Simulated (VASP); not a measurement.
# Al (Fm-3m) in VASP: single point with PBEsol

Aim: the single point of Al with PBEsol.

All numbers are computed with VASP 6.6.1; they aren't measurements. Logs are shortened: lines on timing, memory, paths and dates and some standing lists are left out, and cuts for length are marked.

**1. The cell of the first run**

It takes space group Fm-3m (No. 225, cubic). The conventional cell has a = 4.015 Å, b = 4.015 Å, c = 4.015 Å, α = 90.00°, β = 90.00°, γ = 90.00°. Al (site symmetry m-3m) has 12 Al at 2.84 Å within 3.7 Å.

**2. Single point, PBEsol**

Contents of INCAR:

```
PREC = Accurate ; ENCUT = 500
EDIFF = 1E-6 ; ISMEAR = 0
SIGMA = 0.1 ; LREAL = F
LASPH = T ; NELM = 120
ALGO = Normal ; ISIF = 2
LWAVE = F ; LCHARG = T
GGA = PS ; LELF = T
LVHAR = T ; NBANDS = 8
GGA_COMPAT = F
```

Contents of KPOINTS:

```
regular mesh
0
Gamma
  18 18 18
```

Contents of POSCAR:

```
Al
1.0
    0.0000000000      2.0073809568      2.0073809568
    2.0073809568      0.0000000000      2.0073809568
    2.0073809568      2.0073809568      0.0000000000
Al
1
Direct
    0.0000000000      0.0000000000      0.0000000000
```

Potentials or basis: VASP PAW PBE potentials, release 64 (Al).

The run is started by

```sh
> cat potpaw_PBE.64/Al/POTCAR > POTCAR
> mpirun -np 1 vasp_std > vasp.out
```

OUTCAR:

```text
PREC = Accurate
   ENCUT = 500
   EDIFF = 1E-6
   ISMEAR = 0
   LREAL = F
   LASPH = T
   NELM = 120
   ISIF = 2
   GGA = PS

 ion  position               nearest neighbor table
   1  0.000  0.000  0.000-

  LATTYP: Found a face centered cubic cell.
 ALAT       =     4.0147619136

  Lattice vectors:

 A1 = (   0.0000000000,   2.0073809568,   2.0073809568)
 A2 = (   2.0073809568,   0.0000000000,   2.0073809568)
 A3 = (   2.0073809568,   2.0073809568,   0.0000000000)

Analysis of symmetry for initial positions (statically):
=====================================================================
 Subroutine PRICEL returns:
 Original cell was already a primitive cell.

 Routine SETGRP: Setting up the symmetry group for a
 face centered cubic supercell.

 Subroutine GETGRP returns: Found 48 space group operations
 (whereof 48 operations were pure point group operations)
 out of a pool of 48 trial point group operations.

The static configuration has the point symmetry O_h .

Analysis of symmetry for dynamics (positions and initial velocities):
=====================================================================
 Subroutine PRICEL returns:
 Original cell was already a primitive cell.

 Routine SETGRP: Setting up the symmetry group for a
 face centered cubic supercell.

 Subroutine GETGRP returns: Found 48 space group operations
 (whereof 48 operations were pure point group operations)
 out of a pool of 48 trial point group operations.

The dynamic configuration has the point symmetry O_h .

 Subroutine INISYM returns: Found 48 space group operations
 (whereof 48 operations are pure point group operations),
 and found     1 'primitive' translations

----------------------------------------------------------------------------------------

                                     Primitive cell

  volume of cell :      16.1778

  direct lattice vectors                    reciprocal lattice vectors
     0.000000000  2.007380957  2.007380957    -0.249080773  0.249080773  0.249080773
     2.007380957  0.000000000  2.007380957     0.249080773 -0.249080773  0.249080773
     2.007380957  2.007380957  0.000000000     0.249080773  0.249080773 -0.249080773

  length of vectors
     2.838865374  2.838865374  2.838865374     0.431420554  0.431420554  0.431420554

  position of ions in fractional coordinates (direct lattice)
     0.000000000  0.000000000  0.000000000

  ion indices of the primitive-cell ions
   primitive index   ion index
                 1           1

----------------------------------------------------------------------------------------

 KPOINTS: regular mesh

Automatic generation of k-mesh.
 Grid dimensions read from file:
 generate k-points for:   18   18   18

 Generating k-lattice:

  Cartesian coordinates                     Fractional coordinates (reciprocal lattice)
    -0.013837821  0.013837821  0.013837821     0.055555556  0.000000000  0.000000000
     0.013837821 -0.013837821  0.013837821     0.000000000  0.055555556  0.000000000
     0.013837821  0.013837821 -0.013837821     0.000000000  0.000000000  0.055555556

  Length of vectors
     0.023967809  0.023967809  0.023967809

  Shift w.r.t. Gamma in fractional coordinates (k-lattice)
     0.000000000  0.000000000  0.000000000

 Subroutine IBZKPT returns following result:
 ===========================================

 Found    195 irreducible k-points:

 Following reciprocal coordinates:
            Coordinates               Weight
  0.000000  0.000000  0.000000      1.000000
  0.055556  0.000000  0.000000      8.000000
  0.111111  0.000000  0.000000      8.000000
  0.166667  0.000000  0.000000      8.000000
  0.222222  0.000000  0.000000      8.000000
  0.277778  0.000000  0.000000      8.000000
[... 16 lines left out ...]
 -0.277778  0.055556  0.000000     24.000000
 -0.222222  0.055556  0.000000     24.000000
 [... further k-points ...]
   k-points           NKPTS =    195   k-points in BZ     NKDIM =    195   number of bands    NBANDS=      8
   number of dos      NEDOS =    301   number of ions     NIONS =      1
   total plane-waves  NPLWV =  13824
   dimension x,y,z NGX =    24 NGY =   24 NGZ =   24
   dimension x,y,z NGXF=    48 NGYF=   48 NGZF=   48
   ions per type =               1
   NGX,Y,Z   is equivalent  to a cutoff of  14.05, 14.05, 14.05 a.u.
   NGXF,Y,Z  is equivalent  to a cutoff of  28.11, 28.11, 28.11 a.u.
 SYSTEM =  unknown system
   PREC   = accura    normal or accurate (medium, high low for compatibility)
   ISTART =      0    job   : 0-new  1-cont  2-samecut
   ICHARG =      2    charge: 1-file 2-atom 10-const
   ISPIN  =      1    spin polarized calculation?
   LNONCOLLINEAR =      F non collinear calculations
   LSORBIT =      F    spin-orbit coupling
   LASPH  =      T    aspherical Exc in radial PAW
   ENCUT  =  500.0 eV  36.75 Ry    6.06 a.u.   5.18  5.18  5.18*2*pi/ulx,y,z
   NELM   =    120;   NELMIN=  2; NELMDL= -5     # of ELM steps
   EDIFF  = 0.1E-05   stopping-criterion for ELM
   LREAL  =      F    real-space projection
   EDIFFG = 0.1E-04   stopping-criterion for IOM
   NSW    =      0    number of steps for IOM
   IBRION =     -1    ionic relax: 0-MD 1-quasi-New 2-CG
   NFREE  =      0    steps in history (QN), initial steepest desc. (CG)
   ISIF   =      2    stress and relaxation
   ISYM   =      2    0-nonsym 1-usesym 2-fastsym
   POTIM  = 0.5000    time-step for ionic-motion
   TEBEG  =    0.0;   TEEND  =   0.0 temperature during run
   PSTRESS=    0.0 pullay stress
   NELECT =       3.0000    total number of electrons
   NUPDOWN=      -1.0000    fix difference up-down
   EMIN   =  10.00;   EMAX   =-10.00  energy-range for DOS
   EFERMI =   0.00;   METHOD = LEGACY
   ISMEAR =     0;   SIGMA  =   0.10  broadening in eV -4-tet -1-fermi 0-gaus
   EFERMI_NEDOS =   21; number of points for ismear=-14 and -15
   IALGO  =     38    algorithm
   IMIX   =      4    mixing-type and parameters
     AMIX     =   0.40;   BMIX     =  1.00
     AMIX_MAG =   1.60;   BMIX_MAG =  1.00
  volume/ion in A,a.u.               =      16.18       109.17
  Fermi-wavevector in a.u.,A,eV,Ry     =   0.933560  1.764172 11.857937  0.871534
  Thomas-Fermi vector in A             =   2.060274
   LORBIT       =      0    0 simple, 1 ext, 2 COOP (PROOUT), +10 PAW based schemes
   GGA     = PS    functional components
   LHFCALC =     F    Hartree Fock is set to
   AEXX    =    0.0000 exact exchange contribution
   IVDW    =     0    specifies the selected vdW correction
   LEPSILON=     F    determine dielectric tensor
   LRPA    =     F    only Hartree local field effects (RPA)
 non-spin polarized calculation
 Gauss-broadening in eV      SIGMA  =   0.10
  energy-cutoff  :      500.00
  volume of cell :       16.18
 maximum number of plane-waves:       424
 NGX is ok and might be reduce to    24

 number of electron       3.0000000 magnetization

 Free energy of the ion-electron system (eV)
  ---------------------------------------------------
  ext. energy  EPLUGINS =         0.00000000
  ---------------------------------------------------
  free energy    TOTEN  =        -4.09066713 eV

  energy without entropy =       -4.08767910  energy(sigma->0) =       -4.08917312

 E-fermi :   8.1473     XC(G=0): -10.3289

 val. band max:        8.1327497685   @ k =  -0.2778   0.2778   0.0556
 cond. band min:       8.1557781727   @ k =  -0.4444   0.3333   0.1111
 fundamental gap:      0.0230284042
 Fermi energy:         8.1473274679

 k-point     1 :       0.0000    0.0000    0.0000
  band No.  band energies     occupation
      1      -3.1099      2.00000
      2      20.8611      0.00000
      3      20.8611      0.00000
      4      20.8611      0.00000
      5      22.5027      0.00000
      6      22.5027      0.00000
      7      22.5027      0.00000
      8      24.7853      0.00000

 k-point     2 :       0.0556    0.0000    0.0000
  band No.  band energies     occupation
      1      -3.0249      2.00000
      2      19.3602      0.00000
      3      20.5679      0.00000
      4      20.5679      0.00000
      5      22.9291      0.00000
      6      22.9291      0.00000
      7      23.0498      0.00000
      8      25.6794      0.00000

 k-point     3 :       0.1111    0.0000    0.0000
  band No.  band energies     occupation
      1      -2.7703      2.00000
      2      17.1224      0.00000
      3      20.0693      0.00000
      4      20.0693      0.00000
      5      23.1007      0.00000
      6      23.7990      0.00000
      7      23.7990      0.00000
      8      26.2232      0.00000

 k-point     4 :       0.1667    0.0000    0.0000
  band No.  band energies     occupation
      1      -2.3469      2.00000
      2      14.8647      0.00000
      3      19.6282      0.00000
      4      19.6282      0.00000
      5      22.9306      0.00000
      6      24.4016      0.00000
      7      24.4016      0.00000
      8      25.5743      0.00000

 k-point     5 :       0.2222    0.0000    0.0000
  band No.  band energies     occupation
      1      -1.7563      2.00000
      2      12.6823      0.00000
      3      19.3024      0.00000
      4      19.3024      0.00000
      5      22.7539      0.00000
      6      23.5865      0.00000
      7      23.5865      0.00000
      8      26.5533      0.00000
[... 177 lines left out ...]
 k-point    22 :      -0.3333    0.0556    0.0000
  band No.  band energies     occupation
      1       0.3325      2.00000
      2       8.1023      1.47552
      3      17.3682      0.00000
      4      20.2657      0.00000
      5      20.3216      0.00000
      6      21.7721      0.00000
      7      23.3378      0.00000
      8      26.2420      0.00000

 k-point    23 :      -0.2778    0.0556    0.0000
  band No.  band energies     occupation
      1      -0.6384      2.00000
      2      10.0067      0.00000
      3      17.3862      0.00000
      4      20.2932      0.00000
      5      21.1825      0.00000
      6      22.6423      0.00000
      7      23.2925      0.00000
      8      27.0400      0.00000

 k-point    24 :      -0.2222    0.0556    0.0000
  band No.  band energies     occupation
      1      -1.4480      2.00000
      2      12.0353      0.00000
      3      17.5495      0.00000
      4      20.4288      0.00000
      5      22.1881      0.00000
      6      23.2709      0.00000
      7      23.7135      0.00000
      8      25.9248      0.00000

 [... further k-points ...]

------------------------ aborting loop because EDIFF is reached ----------------------------------------

  FORCE on cell =-STRESS in cart. coord.  units (eV):
  Direction    XX          YY          ZZ          XY          YZ          ZX
  --------------------------------------------------------------------------------------
  -------------------------------------------------------------------------------------
  Total        0.0078365      0.0078365      0.0078365     -0.0000000      0.0000000     -0.0000000
  in kB        0.7760909      0.7760909      0.7760909     -0.0000000      0.0000000     -0.0000000
  external PRESSURE =       0.7760909 kB  Pullay stress =       0.0000000 kB

 VOLUME and BASIS-vectors are now :
 -----------------------------------------------------------------------------
  energy-cutoff  :      500.00
  volume of cell :       16.18
      direct lattice vectors                 reciprocal lattice vectors
     0.000000000  2.007380957  2.007380957    -0.249080773  0.249080773  0.249080773
     2.007380957  0.000000000  2.007380957     0.249080773 -0.249080773  0.249080773
     2.007380957  2.007380957  0.000000000     0.249080773  0.249080773 -0.249080773

 POSITION                                       TOTAL-FORCE (eV/Angst)
 -----------------------------------------------------------------------------------
      0.00000      0.00000      0.00000         0.000000      0.000000     -0.000000
 -----------------------------------------------------------------------------------
    total drift:                                0.000000     -0.000000     -0.000000

  FREE ENERGIE OF THE ION-ELECTRON SYSTEM (eV)
  ---------------------------------------------------
  free  energy   TOTEN  =        -4.0906671350 eV

  energy  without entropy=       -4.0876790976  energy(sigma->0) =       -4.08917312
```

Wall time 12 s (1 thread of Intel Xeon 8481C, shared host); peak memory 0.14 GiB.

Results:

- Free energy: -4.0907 eV
- Pressure: 0.1 GPa
- Band gap on the k mesh: zero (an odd number of electrons rules out a gap without spin polarisation)

Caveat: the PAW data sets were made with another functional, which shifts forces and pressure a little.

The gap in the log of VASP goes by the Fermi energy; the results here count the filled bands.